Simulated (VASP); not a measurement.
Input of a VASP 6.6.1 run:

File INCAR:

```
PREC = Accurate ; ENCUT = 520
EDIFF = 1E-6 ; ISMEAR = 0
SIGMA = 0.1 ; LREAL = F
LASPH = T ; NELM = 60
ALGO = Normal ; ISIF = 2
LWAVE = F ; LCHARG = F
GGA = PE ; NBANDS = 26
```

The input KPOINTS:

```
regular mesh
0
Gamma
  6 6 6
```

File POSCAR:

```
TaSi6
1.0
    2.1852215227      1.2616382344      6.4075538406
   -2.1852215227      1.2616382344      6.4075538406
    0.0000000000     -2.5232764687      6.4075538406
Ta Si
1 6
Direct
    0.0000000000      0.0000000000      0.0000000000
    0.2811124102      0.2811124102      0.2811124102
    0.5898417998      0.5898417998      0.5898417998
    0.8567624990      0.8567624990      0.8567624990
    0.1432375010      0.1432375010      0.1432375010
    0.4101582002      0.4101582002      0.4101582002
    0.7188875898      0.7188875898      0.7188875898
```

Potentials or basis: VASP PAW PBE potentials, release 64 (Ta_pv, Si).

Run with:

```bash
$ cat potpaw_PBE.64/Ta_pv/POTCAR potpaw_PBE.64/Si/POTCAR > POTCAR
$ mpirun -np 1 vasp_std > vasp.out
```

Task: What does it give for the pressure?

Result: 0.1 GPa.

Task: Predict the largest force.

Result: 0.037 eV/Å.

Stress tensor (GPa, compression positive):
```
0.09 0.00 0.00
0.00 0.09 0.00
0.00 0.00 0.19
```

Caveat: an odd number of electrons without spin polarisation forces a metal; a magnetic or distorted state may lie lower.

The PBE single point behind this (7 atoms in its input) took 3.6 min of wall time on one MPI rank of Intel Xeon Platinum 8488C (Sapphire Rapids). The host was shared, so the time is rough.
